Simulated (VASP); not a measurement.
FePt, 2 atoms in the cell. The structure is tetragonal, space group P4/mmm (No. 123). Conventional cell: a = 2.782 Å, b = 2.782 Å, c = 3.840 Å, α = 90.00°, β = 90.00°, γ = 90.00°. Within 3.6 Å of Fe (site symmetry 4/mmm) lie 8 Pt at 2.75 Å and 4 Fe at 2.78 Å. Within 3.6 Å of Pt (site symmetry 4/mmm) lie 8 Fe at 2.75 Å and 4 Pt at 2.78 Å. 

```yaml
Program: VASP 6.6.1
Task: single point
Functional: PBE
Potentials_or_basis: VASP PAW PBE potentials, release 64 (Fe, Pt)
Cutoff: 520 eV
k_mesh: 16 × 16 × 12
Occupations: gaussian, width 0.1 eV
Spin: collinear spin, ferromagnetic start
Starting_moments: "[3.28, 0.42] μB"
Dipole_correction: no
Further_INCAR_settings: ALGO = Fast; EDIFF = 1e-07; NBANDS = 20
```

Potentials or basis: VASP PAW PBE potentials, release 64 (Fe, Pt).

Run with:

```sh
$ cat potpaw_PBE.64/Fe/POTCAR potpaw_PBE.64/Pt/POTCAR > POTCAR
$ mpirun -np 1 vasp_std > vasp.out
```

Hardware: 1 thread of Intel(R) Xeon(R) 6975P-C (Granite Rapids), on a shared host.

Q: Estimate the wall time of this run.

A: Wall time 2.4 min on 1 thread of Intel(R) Xeon(R) 6975P-C (Granite Rapids), with other jobs on the host, peak memory 0.4 GiB. Counts: scf iterations 17, k points 315.
